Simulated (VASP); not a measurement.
# MnTl2Sb2 (Ibam) in VASP: a series of runs

Aim: see how the results for MnTl2Sb2 move with the level of theory and the settings. Levels: revPBE, r2SCAN. Tasks: single point.

All numbers are computed with VASP 6.6.1; they aren't measurements. Logs are shortened: lines on timing, memory, paths and dates and some standing lists are left out, and cuts for length are marked.

## 1. The cell of the first run

It takes space group Ibam (No. 72, orthorhombic). The conventional cell has a = 7.110 Å, b = 13.570 Å, c = 6.374 Å, α = 90.00°, β = 90.00°, γ = 90.00°. Tl (site symmetry m) has 6 Sb at 3.41 to 3.72 Å and 2 Mn at 3.47 Å and 7 Tl at 3.98 to 4.64 Å within 4.7 Å. Sb (site symmetry m) has 2 Mn at 2.48 Å and 6 Tl at 3.41 to 3.72 Å and 1 Sb at 3.79 Å within 3.8 Å. Mn (site symmetry 222) has 4 Sb at 2.48 Å and 2 Mn at 3.19 Å within 3.3 Å.

## 2. Single point, revPBE

INCAR reads:

```
SYSTEM = MnTl2Sb2
ALGO = Normal ; EDIFF = 1E-6
ENCUT = 520 ; GGA = RE
ISIF = 2 ; ISMEAR = -1
LASPH = .True. ; LCHARG = .False.
LREAL = .False. ; LWAVE = .False.
NBANDS = 60 ; NELECT = 99.0
NELM = 60 ; PREC = Accurate
SIGMA = 0.0825
```

KPOINTS reads:

```
k-points
0
Gamma
  3 3 3
  0 0 0
```

POSCAR reads:

```
MnTl2Sb2
1.0
    0.0000000000      0.0000000000      6.3743820000
    7.1101280000      0.0000000000      0.0000000000
    3.5550640000      6.7851140000     -3.1871910000
Tl Sb Mn
4 4 2
Direct
    0.1464100000      0.1856900000      0.2928200000
    0.8535900000      0.8143100000      0.7071800000
    0.3535900000      0.4785100000      0.7071800000
    0.6464100000      0.5214900000      0.2928200000
    0.8990500000      0.2850500000      0.7981000000
    0.1009500000      0.7149500000      0.2019000000
    0.6009500000      0.0831500000      0.2019000000
    0.3990500000      0.9168500000      0.7981000000
    0.2500000000      0.0000000000      0.0000000000
    0.7500000000      0.0000000000      0.0000000000
```

Potentials or basis: VASP PAW PBE potentials, release 64 (Tl_d, Sb, Mn_pv).

On the command line:

```console
$ cat potpaw_PBE.64/Tl_d/POTCAR potpaw_PBE.64/Sb/POTCAR potpaw_PBE.64/Mn_pv/POTCAR > POTCAR
$ mpirun -np 1 vasp_std > vasp.out
```

OUTCAR:

```text
SYSTEM = MnTl2Sb2
   EDIFF = 1E-6
   ENCUT = 520
   GGA = RE
   ISIF = 2
   ISMEAR = -1
   LASPH = .True.
   LREAL = .False.
   NELECT = 99.0
   NELM = 60
   PREC = Accurate

 ion  position               nearest neighbor table
   1  0.146  0.186  0.293-   7 3.41   7 3.41   8 3.43   9 3.47  10 3.47   6 3.49   5 3.52   6 3.72
                             4 3.98   4 3.98
   2  0.854  0.814  0.707-   8 3.41   8 3.41   7 3.43  10 3.47   9 3.47   5 3.49   6 3.52   5 3.72
                             3 3.98   3 3.98
   3  0.354  0.479  0.707-   5 3.41   5 3.41   6 3.43   9 3.47  10 3.47   8 3.49   7 3.52   8 3.72
                             2 3.98   2 3.98
   4  0.646  0.521  0.293-   6 3.41   6 3.41   5 3.43  10 3.47   9 3.47   7 3.49   8 3.52   7 3.72
                             1 3.98   1 3.98
   5  0.899  0.285  0.798-   9 2.48  10 2.48   3 3.41   3 3.41   4 3.43   2 3.49   1 3.52   2 3.72

   6  0.101  0.715  0.202-  10 2.48   9 2.48   4 3.41   4 3.41   3 3.43   1 3.49   2 3.52   1 3.72

   7  0.601  0.083  0.202-   9 2.48  10 2.48   1 3.41   1 3.41   2 3.43   4 3.49   3 3.52   4 3.72

   8  0.399  0.917  0.798-  10 2.48   9 2.48   2 3.41   2 3.41   1 3.43   3 3.49   4 3.52   3 3.72

   9  0.250  0.000  0.000-   5 2.48   7 2.48   6 2.48   8 2.48   1 3.47   3 3.47   2 3.47   4 3.47

  10  0.750  0.000  0.000-   6 2.48   8 2.48   5 2.48   7 2.48   2 3.47   4 3.47   3 3.47   1 3.47

  LATTYP: Found a body centered orthorhombic cell.
 ALAT       =     6.3743820000
 B/A-ratio  =     1.1154223264
 C/A-ratio  =     2.1288695908

  Lattice vectors:

 A1 = (   3.5550640000,  -6.7851140000,   3.1871910000)
 A2 = (  -3.5550640000,  -6.7851140000,  -3.1871910000)
 A3 = (   3.5550640000,   6.7851140000,  -3.1871910000)

Analysis of symmetry for initial positions (statically):
=====================================================================
 Subroutine PRICEL returns:
 Original cell was already a primitive cell.

 Routine SETGRP: Setting up the symmetry group for a
 body centered orthorhombic supercell.

 Subroutine GETGRP returns: Found  8 space group operations
 (whereof  4 operations were pure point group operations)
 out of a pool of  8 trial point group operations.

The static configuration has the point symmetry C_2h.
 The point group associated with its full space group is D_2h.

Analysis of symmetry for dynamics (positions and initial velocities):
=====================================================================
 Subroutine PRICEL returns:
 Original cell was already a primitive cell.

 Routine SETGRP: Setting up the symmetry group for a
 body centered orthorhombic supercell.

 Subroutine GETGRP returns: Found  8 space group operations
 (whereof  4 operations were pure point group operations)
 out of a pool of  8 trial point group operations.

The dynamic configuration has the point symmetry C_2h.
 The point group associated with its full space group is D_2h.

 Subroutine INISYM returns: Found  8 space group operations
 (whereof  4 operations are pure point group operations),
 and found     1 'primitive' translations

----------------------------------------------------------------------------------------

                                     Primitive cell

  volume of cell :     307.5195

  direct lattice vectors                    reciprocal lattice vectors
     0.000000000  0.000000000  6.374382000     0.000000000  0.073690729  0.156877953
     7.110128000  0.000000000  0.000000000     0.140644444 -0.073690729  0.000000000
     3.555064000  6.785114000 -3.187191000     0.000000000  0.147381459  0.000000000

  length of vectors
     6.374382000  7.110128000  8.296652247     0.173323443  0.158780299  0.147381459

  position of ions in fractional coordinates (direct lattice)
     0.146410000  0.185690000  0.292820000
     0.853590000  0.814310000  0.707180000
     0.353590000  0.478510000  0.707180000
     0.646410000  0.521490000  0.292820000
     0.899050000  0.285050000  0.798100000
     0.100950000  0.714950000  0.201900000
     0.600950000  0.083150000  0.201900000
     0.399050000  0.916850000  0.798100000
     0.250000000  0.000000000  0.000000000
     0.750000000  0.000000000  0.000000000

  ion indices of the primitive-cell ions
   primitive index   ion index
                 1           1
                 2           2
                 3           3
                 4           4
                 5           5
                 6           6
                 7           7
                 8           8
                 9           9
                10          10

----------------------------------------------------------------------------------------

 KPOINTS: k-points

Automatic generation of k-mesh.
 Grid dimensions read from file:
 generate k-points for:    3    3    3

 Generating k-lattice:

  Cartesian coordinates                     Fractional coordinates (reciprocal lattice)
     0.000000000  0.024563576  0.052292651     0.333333333  0.000000000  0.000000000
     0.046881481 -0.024563576  0.000000000     0.000000000  0.333333333 -0.000000000
     0.000000000  0.049127153  0.000000000     0.000000000  0.000000000  0.333333333

  Length of vectors
     0.057774481  0.052926766  0.049127153

  Shift w.r.t. Gamma in fractional coordinates (k-lattice)
     0.000000000  0.000000000  0.000000000

 Subroutine IBZKPT returns following result:
 ===========================================

 Found      8 irreducible k-points:

 Following reciprocal coordinates:
            Coordinates               Weight
  0.000000  0.000000  0.000000      1.000000
  0.333333  0.000000 -0.000000      4.000000
  0.000000  0.333333  0.000000      4.000000
  0.333333  0.333333 -0.000000      4.000000
 -0.333333  0.333333  0.000000      8.000000
  0.000000  0.000000  0.333333      2.000000
  0.333333  0.000000  0.333333      2.000000
  0.000000 -0.333333  0.333333      2.000000
   k-points           NKPTS =      8   k-points in BZ     NKDIM =      8   number of bands    NBANDS=     60
   number of dos      NEDOS =    301   number of ions     NIONS =     10
   total plane-waves  NPLWV = 165888
   dimension x,y,z NGX =    48 NGY =   54 NGZ =   64
   dimension x,y,z NGXF=    96 NGYF=  108 NGZF=  128
   ions per type =               4   4   2
   NGX,Y,Z   is equivalent  to a cutoff of  12.52, 12.63, 12.82 a.u.
   NGXF,Y,Z  is equivalent  to a cutoff of  25.04, 25.25, 25.65 a.u.
 SYSTEM =  MnTl2Sb2
   PREC   = accura    normal or accurate (medium, high low for compatibility)
   ISTART =      0    job   : 0-new  1-cont  2-samecut
   ICHARG =      2    charge: 1-file 2-atom 10-const
   ISPIN  =      1    spin polarized calculation?
   LNONCOLLINEAR =      F non collinear calculations
   LSORBIT =      F    spin-orbit coupling
   LASPH  =      T    aspherical Exc in radial PAW
   ENCUT  =  520.0 eV  38.22 Ry    6.18 a.u.  11.85 13.22 15.43*2*pi/ulx,y,z
   NELM   =     60;   NELMIN=  2; NELMDL= -5     # of ELM steps
   EDIFF  = 0.1E-05   stopping-criterion for ELM
   LREAL  =      F    real-space projection
   EDIFFG = 0.1E-04   stopping-criterion for IOM
   NSW    =      0    number of steps for IOM
   IBRION =     -1    ionic relax: 0-MD 1-quasi-New 2-CG
   NFREE  =      0    steps in history (QN), initial steepest desc. (CG)
   ISIF   =      2    stress and relaxation
   ISYM   =      2    0-nonsym 1-usesym 2-fastsym
   POTIM  = 0.5000    time-step for ionic-motion
   TEBEG  =    0.0;   TEEND  =   0.0 temperature during run
   PSTRESS=    0.0 pullay stress
   NELECT =      99.0000    total number of electrons
   NUPDOWN=      -1.0000    fix difference up-down
   EMIN   =  10.00;   EMAX   =-10.00  energy-range for DOS
   EFERMI =   0.00;   METHOD = LEGACY
   ISMEAR =    -1;   SIGMA  =   0.08  broadening in eV -4-tet -1-fermi 0-gaus
   EFERMI_NEDOS =   21; number of points for ismear=-14 and -15
   IALGO  =     38    algorithm
   IMIX   =      4    mixing-type and parameters
     AMIX     =   0.40;   BMIX     =  1.00
     AMIX_MAG =   1.60;   BMIX_MAG =  1.00
  volume/ion in A,a.u.               =      30.75       207.52
  Fermi-wavevector in a.u.,A,eV,Ry     =   1.122007  2.120286 17.128379  1.258900
  Thomas-Fermi vector in A             =   2.258665
   LORBIT       =      0    0 simple, 1 ext, 2 COOP (PROOUT), +10 PAW based schemes
   GGA     = RE    functional components
   LHFCALC =     F    Hartree Fock is set to
   AEXX    =    0.0000 exact exchange contribution
   IVDW    =     0    specifies the selected vdW correction
   LEPSILON=     F    determine dielectric tensor
   LRPA    =     F    only Hartree local field effects (RPA)
 non-spin polarized calculation
  energy-cutoff  :      520.00
  volume of cell :      307.52
 maximum number of plane-waves:      8299
   NGX = 23   NGY = 27   NGZ = 31

 number of electron      99.0000006 magnetization

 Free energy of the ion-electron system (eV)
  ---------------------------------------------------
  ext. energy  EPLUGINS =         0.00000000
  ---------------------------------------------------
  free energy    TOTEN  =       -32.66702657 eV

  energy without entropy =      -32.47458699  energy(sigma->0) =      -32.57080678

 E-fermi :   5.5253     XC(G=0):  -9.2273

 val. band max:        5.5060621155   @ k =   0.0000   0.3333   0.0000
 cond. band min:       5.5494313049   @ k =  -0.3333   0.3333   0.0000
 fundamental gap:      0.0433691893
 Fermi energy:         5.5253251236

 k-point     1 :       0.0000    0.0000    0.0000
  band No.  band energies     occupation
      1     -42.2728      2.00000
      2     -42.2388      2.00000
      3     -42.0449      2.00000
      4     -42.0401      2.00000
      5     -42.0263      2.00000
      6     -42.0217      2.00000
[... 52 lines left out ...]
     59       8.2807      0.00000
     60       8.7140      0.00000

 k-point     2 :       0.3333    0.0000   -0.0000
  band No.  band energies     occupation
      1     -42.2643      2.00000
      2     -42.2473      2.00000
      3     -42.0437      2.00000
      4     -42.0413      2.00000
      5     -42.0251      2.00000
      6     -42.0228      2.00000
[... 52 lines left out ...]
     59       8.4149      0.00000
     60       8.6544      0.00000

 k-point     3 :       0.0000    0.3333    0.0000
  band No.  band energies     occupation
      1     -42.2728      2.00000
      2     -42.2388      2.00000
      3     -42.0449      2.00000
      4     -42.0401      2.00000
      5     -42.0263      2.00000
      6     -42.0217      2.00000
[... 52 lines left out ...]
     59       8.1500      0.00000
     60       8.3614      0.00000

 k-point     4 :       0.3333    0.3333   -0.0000
  band No.  band energies     occupation
      1     -42.2643      2.00000
      2     -42.2473      2.00000
      3     -42.0437      2.00000
      4     -42.0413      2.00000
      5     -42.0251      2.00000
      6     -42.0228      2.00000
[... 52 lines left out ...]
     59       7.6858      0.00000
     60       7.7650      0.00000

 k-point     5 :      -0.3333    0.3333    0.0000
  band No.  band energies     occupation
      1     -42.2643      2.00000
      2     -42.2473      2.00000
      3     -42.0437      2.00000
      4     -42.0413      2.00000
      5     -42.0251      2.00000
      6     -42.0228      2.00000
[... 52 lines left out ...]
     59       7.8582      0.00000
     60       8.0230      0.00000

 k-point     6 :       0.0000    0.0000    0.3333
  band No.  band energies     occupation
      1     -42.2728      2.00000
      2     -42.2388      2.00000
      3     -42.0449      2.00000
      4     -42.0401      2.00000
      5     -42.0263      2.00000
      6     -42.0217      2.00000
[... 52 lines left out ...]
     59       7.8883      0.00000
     60       8.5379      0.00000

 k-point     7 :       0.3333    0.0000    0.3333
  band No.  band energies     occupation
      1     -42.2643      2.00000
      2     -42.2473      2.00000
      3     -42.0437      2.00000
      4     -42.0413      2.00000
      5     -42.0251      2.00000
      6     -42.0228      2.00000
[... 52 lines left out ...]
     59       8.3267      0.00000
     60       8.4457      0.00000

 k-point     8 :       0.0000   -0.3333    0.3333
  band No.  band energies     occupation
      1     -42.2728      2.00000
      2     -42.2388      2.00000
      3     -42.0449      2.00000
      4     -42.0401      2.00000
      5     -42.0263      2.00000
      6     -42.0217      2.00000
[... 52 lines left out ...]
     59       7.7829      0.00000
     60       8.1121      0.00000

------------------------ aborting loop because EDIFF is reached ----------------------------------------

  FORCE on cell =-STRESS in cart. coord.  units (eV):
  Direction    XX          YY          ZZ          XY          YZ          ZX
  --------------------------------------------------------------------------------------
  -------------------------------------------------------------------------------------
  Total       13.2919974     13.4370958      9.3616385      0.0000000      0.0000000      0.0000000
  in kB       69.2513393     70.0073022     48.7741598      0.0000000      0.0000000      0.0000000
  external PRESSURE =      62.6776004 kB  Pullay stress =       0.0000000 kB

 VOLUME and BASIS-vectors are now :
 -----------------------------------------------------------------------------
  energy-cutoff  :      520.00
  volume of cell :      307.52
      direct lattice vectors                 reciprocal lattice vectors
     0.000000000  0.000000000  6.374382000     0.000000000  0.073690729  0.156877953
     7.110128000  0.000000000  0.000000000     0.140644444 -0.073690729  0.000000000
     3.555064000  6.785114000 -3.187191000     0.000000000  0.147381459  0.000000000

 POSITION                                       TOTAL-FORCE (eV/Angst)
 -----------------------------------------------------------------------------------
      2.36127      1.98682      0.00000        -0.013125     -0.064724      0.000000
      8.30392      4.79830      3.18719         0.013125      0.064724     -0.000000
      5.91634      4.79830     -0.00000        -0.013125      0.064724     -0.000000
      4.74885      1.98682      3.18719         0.013125     -0.064724      0.000000
      4.86404      5.41520      3.18719         0.562783     -0.581802      0.000000
      5.80115      1.36991     -0.00000        -0.562783      0.581802      0.000000
      1.30897      1.36991      3.18719         0.562783      0.581802      0.000000
      9.35622      5.41520      0.00000        -0.562783     -0.581802      0.000000
      0.00000      0.00000      1.59360         0.000000     -0.000000     -0.000000
      0.00000      0.00000      4.78079         0.000000     -0.000000      0.000000
 -----------------------------------------------------------------------------------
    total drift:                               -0.000000     -0.000000      0.000000

  FREE ENERGIE OF THE ION-ELECTRON SYSTEM (eV)
  ---------------------------------------------------
  free  energy   TOTEN  =       -32.6670265745 eV

  energy  without entropy=      -32.4745869891  energy(sigma->0) =      -32.57080678
```

It took 2.3 min on 1 thread of Intel Xeon 6975P-C (Granite Rapids), shared host; peak memory 0.48 GiB.

Results:

| Quantity | Value |
| --- | --- |
| Free energy | -32.6670 eV |
| Largest force | 0.809 eV/Å |

Forces in eV/Å, atoms in the order of the input:
```
Tl  -0.013 -0.065  0.000
Tl   0.013  0.065  0.000
Tl  -0.013  0.065  0.000
Tl   0.013 -0.065  0.000
Sb   0.563 -0.582  0.000
Sb  -0.563  0.582  0.000
Sb   0.563  0.582  0.000
Sb  -0.563 -0.582  0.000
Mn   0.000  0.000  0.000
Mn   0.000  0.000  0.000
```

Caveat: the k points lie up to 0.36 Å⁻¹ apart, too coarse for converged energies and pressures of a metal; the cell carries a net charge on a neutralising background, which shifts energy and pressure; the cell is charged against a uniform background, so pressure and absolute levels hang on convention; the PAW data sets were made with another functional, which shifts forces and pressure a little; spin-orbit coupling is left out, which moves the levels of the heavy elements; the run has no spin polarisation. Spin polarisation is off, so any magnetic state and its effect on volume and gap are missing.

(Continued in part 2 of 2.)
